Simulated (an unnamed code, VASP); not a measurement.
**Two plane-wave programs on BN**

The input INCAR:

```
SYSTEM = BN
ALGO = Normal
EDIFF = 1E-6
ENCUT = 520
GGA = PE
ISIF = 2
ISMEAR = 0
LASPH = .True.
LCHARG = .False.
LREAL = .False.
LWAVE = .False.
NBANDS = 16
NELM = 100
PREC = Accurate
SIGMA = 0.05
```

Contents of KPOINTS:

```
k-points
0
Gamma
  12 12 4
  0 0 0
```

The input POSCAR:

```
BN
1.0
    2.5039917043      0.0000000000      0.0000000000
   -1.2519958522      2.1685204268      0.0000000000
    0.0000000000      0.0000000000      6.6612000000
B N
2 2
Direct
    0.2734289815      0.6666666667      0.2500000000
    0.6666666667      0.3333333333      0.7500000000
    0.3333333333      0.6666666667      0.7500000000
    0.6666666667      0.3333333333      0.2500000000
```

Input for the unnamed code:

```yaml
crystal:
  lattice:
    - [2.5039917043, 0.0, 0.0]
    - [-1.2519958522, 2.1685204268, 0.0]
    - [0.0, 0.0, 6.6612]
  atoms:
    - { symbol: B, position: [0.2734289815, 0.6666666667, 0.25] }
    - { symbol: B, position: [0.6666666667, 0.3333333333, 0.75] }
    - { symbol: "N", position: [0.3333333333, 0.6666666667, 0.75] }
    - { symbol: "N", position: [0.6666666667, 0.3333333333, 0.25] }
basis:
  ecutwfc: 420
kpoints:
  mp_grid: { grid: [12, 12, 4] }
hamiltonian:
  xc: pbe
scf:
  occupations: { method: gaussian, width: 0.05 }
output:
  forces: true
  stress: true
  eigenvalues: true
  write_density: true
  write_potential: true
  elf: true
  volumetric_format: npy
```

Alike in both runs: task single point; functional PBE; k mesh 12 × 12 × 4; occupations gaussian, width 0.05 eV; no spin polarisation.

|  | VASP | unnamed code |
| --- | --- | --- |
| version | VASP 6.6.1 | unnamed code |
| potentials or method | VASP PAW PBE potentials, release 64 (B, N) | scalar-relativistic, plane waves, PAW |
| plane-wave cutoff (eV) | 520 | 420 |
| valence electrons in the cell | 16 | 16 |

The unnamed code gave:

| Quantity | Value |
| --- | --- |
| gap on the k mesh at the Fermi level (eV) | 3.48 |
| least direct gap on the mesh (eV) | 4.15 |
| pressure (GPa) | 7.6 |
| traceless stress, the component that is largest in VASP (GPa) | 9.43 |
| rms of the force components (eV/Å) | 2.657 |

Estimate VASP's values.

gap on the k mesh at the Fermi level (eV): 3.47; least direct gap on the mesh (eV): 4.15; pressure (GPa): 7.7; traceless stress, the component that is largest in VASP (GPa): 9.44; rms of the force components (eV/Å): 2.651.

Atom by atom the forces differ by 0.006 eV/Å (rms over components).

How long it took:

- unnamed code: 15 s of wall time on 1 thread of an AMD EPYC 7R43 (Zen 3), started by `dft run input.yaml --threads 1 --pin off --max-ram 2560MiB --backend cpu --events-out ev --progress --plain --runs-dir out`.

Each time is that of a single run on a shared host, so it is rough. A run may also have computed things that aren't shown. The unnamed code was a development build. These times show the scale of the cost.
